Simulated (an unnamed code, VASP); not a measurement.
**CoSi in VASP and in the unnamed code**

```
CELL_PARAMETERS angstrom
4.35059 0.00000 0.00000
0.00000 4.35059 0.00000
0.00000 0.00000 4.35059
ATOMIC_POSITIONS crystal
Co 0.85435 0.64565 0.35435
Co 0.64565 0.35435 0.85435
Co 0.35435 0.85435 0.64565
Co 0.14565 0.14565 0.14565
Si 0.15690 0.34310 0.65690
Si 0.34310 0.65690 0.15690
Si 0.65690 0.15690 0.34310
Si 0.84310 0.84310 0.84310
```

Alike in both runs: functional LDA; k mesh 8 × 8 × 8; occupations gaussian, width 0.1 eV; no spin polarisation.

The unnamed code relaxed the structure, and its values are those at the end. VASP's run is a single point on that final structure, the one shown.

|  | VASP | unnamed code |
| --- | --- | --- |
| version | VASP 6.6.1 | unnamed code |
| potentials or method | VASP PAW LDA potentials, release 64 (Co, Si) | scalar-relativistic, plane waves, PAW |
| plane-wave cutoff (eV) | 600 | 420 |
| valence electrons in the cell | 52 | 84 |

```tsv
	VASP	unnamed code	unnamed code less VASP
gap on the k mesh at the Fermi level (eV)	none	none	-
pressure (GPa)	0.3	0.0	-0.34
rms of the force components (eV/Å)	0.005	0.001	-0.0035
```

The unnamed code warns that its potentials were made for another functional, while VASP's fit it. LDA's correlation is that of Perdew and Zunger in VASP and of Perdew and Wang (1992) in the unnamed code. A gap of «none» marks a metal or a gap that the smearing closes. VASP's potentials hold 52 valence electrons a cell and the unnamed code's 84, so a difference there can come from the potentials and not from the codes.

How long it took:

- unnamed code: 8.1 s of wall time on 8 threads of an Intel Xeon 6975P-C (Granite Rapids), started by `dft run input.yaml --threads 8 --pin off --max-ram 24576MiB --backend cpu --events-out ev --progress --plain --runs-dir out`.

Each run was timed once on a host shared with other jobs, which can slow it. The unnamed code's time covers its whole relaxation, of 6 steps. The unnamed code was a development build. These times show the scale of the cost.
